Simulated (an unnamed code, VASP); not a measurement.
Given: the input of a run of VASP 6.6.1 on V.

File INCAR:

```
PREC = Accurate
ENCUT = 520
EDIFF = 1E-6
ISMEAR = -1
SIGMA = 0.05
LREAL = F
LASPH = T
NELM = 150
ALGO = Normal
ISIF = 2
LWAVE = F
LCHARG = F
ISPIN = 2
MAGMOM = 3
LORBIT = 11
NUPDOWN = 3.0
LMAXMIX = 4
GGA = PE
NBANDS = 16
```

Contents of KPOINTS:

```
regular mesh
0
Gamma
  10 10 10
```

The input POSCAR:

```
V
1.0
   -0.0756486300      2.0481251500      1.8548618400
    1.9021292400      0.0263380700      1.7528751400
    1.8823854000      1.9263946100      0.0460819200
V
1
Direct
    0.0000000000      0.0000000000      0.0000000000
```

Potentials or basis: VASP PAW PBE potentials, release 64 (V_sv).

Run with:

```console
$ cat potpaw_PBE.64/V_sv/POTCAR > POTCAR
$ mpirun -np 1 vasp_std > vasp.out
```

Q: Translate it to the unnamed code. Potentials there: unnamed-code PAW.

A: As run (the cutoff follows the program's own potentials):

input.yaml

```yaml
crystal:
  lattice:
    - [-0.07564863, 2.04812515, 1.85486184]
    - [1.90212924, 0.02633807, 1.75287514]
    - [1.8823854, 1.92639461, 0.04608192]
  atoms:
    - { symbol: V, position: [0.0, 0.0, 0.0], spin: 3.0 }
hamiltonian:
  xc: pbe
  pseudopotentials: { kind: paw }
magnetization:
  spin_polarized: true
  initial_magnetization: 3.0
  spin_locking: { lock_magnetization: hard }
kpoints:
  mp_grid: { grid: [10, 10, 10] }
scf:
  occupations: { method: fermi_dirac, width: 0.05 }
  lower_state_search: "off"
output:
  forces: true
  stress: true
  eigenvalues: true
```

Potentials or basis: unnamed-code PAW.

Command:

```console
$ dft run input.yaml --threads 2 --pin off --max-ram 5632MiB --backend cpu --events-out ev --progress --plain --runs-dir out
```

Both were run:

|  | VASP | unnamed code | unnamed code less VASP |
| --- | --- | --- | --- |
| net moment per atom (μB) | 3.00 | 3.00 | 0.000 |
| size of the moment on the site where the two differ most (μB) | 2.54 | 2.35 | -0.183 |

Site moments also hang on the region over which each program counts them.

Run times:

- unnamed code: 8.9 s of wall time on 2 threads of an Arm Neoverse V1, started by `dft run input.yaml --threads 2 --pin off --max-ram 5632MiB --backend cpu --events-out ev --progress --plain --runs-dir out`.

Each time is that of a single run on a shared host, so it is rough. A run may also have computed things that aren't shown. The unnamed code was a development build.
